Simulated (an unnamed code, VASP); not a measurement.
In: VASP beside the unnamed code

INCAR

```
  PREC = Accurate
  ENCUT = 520
  EDIFF = 1E-6
  ISMEAR = -1
  SIGMA = 0.1
  LREAL = F
  LASPH = T
  NELM = 80
  ALGO = Normal
  ISIF = 2
  LWAVE = F
  LCHARG = F
  GGA = PE
  NBANDS = 20
```

Contents of KPOINTS:

```
Automatic mesh
0
Gamma
  13 13 13
```

POSCAR

```
In
1.0
    0.0000000000      3.4512746986      3.4512746986
    3.4512746986      0.0000000000      3.4512746986
    3.4512746986      3.4512746986      0.0000000000
In
2
Direct
    0.1250000000      0.1250000000      0.1250000000
    0.8750000000      0.8750000000      0.8750000000
```

Input for the unnamed code:

```yaml
crystal:
  lattice:
    - [0.0, 3.4512746986, 3.4512746986]
    - [3.4512746986, 0.0, 3.4512746986]
    - [3.4512746986, 3.4512746986, 0.0]
  atoms:
    - { symbol: In, position: [0.125, 0.125, 0.125] }
    - { symbol: In, position: [0.875, 0.875, 0.875] }
hamiltonian:
  xc: pbe
  pseudopotentials:
    kind: paw
    paw:
      In: "pseudopotentials/In.paw"
basis:
  ecutwfc: 420
  fft_grid_basis: typed
kpoints:
  mp_grid: { grid: [13, 13, 13], shift: [0, 0, 0] }
magnetization:
  spin_polarized: false
scf:
  occupations: { method: fermi_dirac, width: 0.1 }
output:
  stress: true
```

Alike in both runs: task single point; functional PBE; k mesh 13 × 13 × 13; occupations fermi-dirac, width 0.1 eV; no spin polarisation.

```csv
,VASP,unnamed code
version,VASP 6.6.1,unnamed code
potentials or method,"VASP PAW PBE potentials, release 64 (In_d)","plane waves (420 eV) with PAW, scalar-relativistic"
plane-wave cutoff (eV),520,420
valence electrons in the cell,26,26
```

```csv
,VASP,unnamed code,unnamed code less VASP
pressure (GPa),-1.2,-1.2,0.00
```
